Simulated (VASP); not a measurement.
Input of a VASP 6.6.1 run:

Contents of INCAR:

```
PREC = Accurate
ENCUT = 520
EDIFF = 1E-6
ISMEAR = 0
SIGMA = 0.05
LREAL = F
LASPH = T
NELM = 60
ALGO = Normal
ISIF = 2
LWAVE = F
LCHARG = T
LELF = T
LVHAR = T
NBANDS = 45
```

File KPOINTS:

```
regular mesh
0
Gamma
  6 6 6
```

File POSCAR:

```
LiNbO3
1.0
    2.5620337041      1.4791908488      4.5184286557
   -2.5620337041      1.4791908488      4.5184286557
    0.0000000000     -2.9583816974      4.5184286558
Li Nb O
2 2 6
Direct
    0.2500000000      0.2500000000      0.2500000000
    0.7500000000      0.7500000000      0.7500000000
    0.0000000000      0.0000000000      0.0000000000
    0.5000000000      0.5000000000      0.5000000000
    0.1689681310      0.3629009494      0.7181309196
    0.7500000000      0.1254341576      0.3745658424
    0.3745658424      0.7500000000      0.1254341576
    0.8745658424      0.6254341576      0.2500000000
    0.2500000000      0.8745658424      0.6254341576
    0.6254341576      0.2500000000      0.8745658424
```

Potentials or basis: VASP PAW LDA potentials, release 64 (Li_sv, Nb_sv, O).

Command:

```bash
$ cat potpaw_LDA.64/Li_sv/POTCAR potpaw_LDA.64/Nb_sv/POTCAR potpaw_LDA.64/O/POTCAR > POTCAR
$ mpirun -np 1 vasp_std > vasp.out
```

Predict the band gap on the k mesh.

2.58 eV (least direct gap 2.72 eV).

Estimate the largest force.

3.450 eV/Å.

Forces on the atoms (eV/Å):
```
Li   0.024 -0.023  0.078
Li   0.078  0.061  0.009
Nb   0.299 -0.520 -0.333
Nb   0.174  1.228  0.981
O   -1.420 -2.652 -1.689
O    0.683  0.710 -0.192
O   -0.236  0.417 -0.109
O    0.270  0.907  0.554
O   -0.180 -0.091  0.110
O    0.309 -0.037  0.590
```

Caveat: the cell differs from its parent crystal (atom 5 (O) moved +0.200 Å along Cartesian [1 1 0]); forces of over 1 eV/Å act on the atoms, so gaps and moduli don't describe the material at rest. A k mesh can miss the band edges.

Timing: the LDA single point behind this (10 atoms in its input) took 8.8 min of wall time on one MPI rank of Intel Xeon Platinum 8488C (Sapphire Rapids). The host was shared with other jobs.
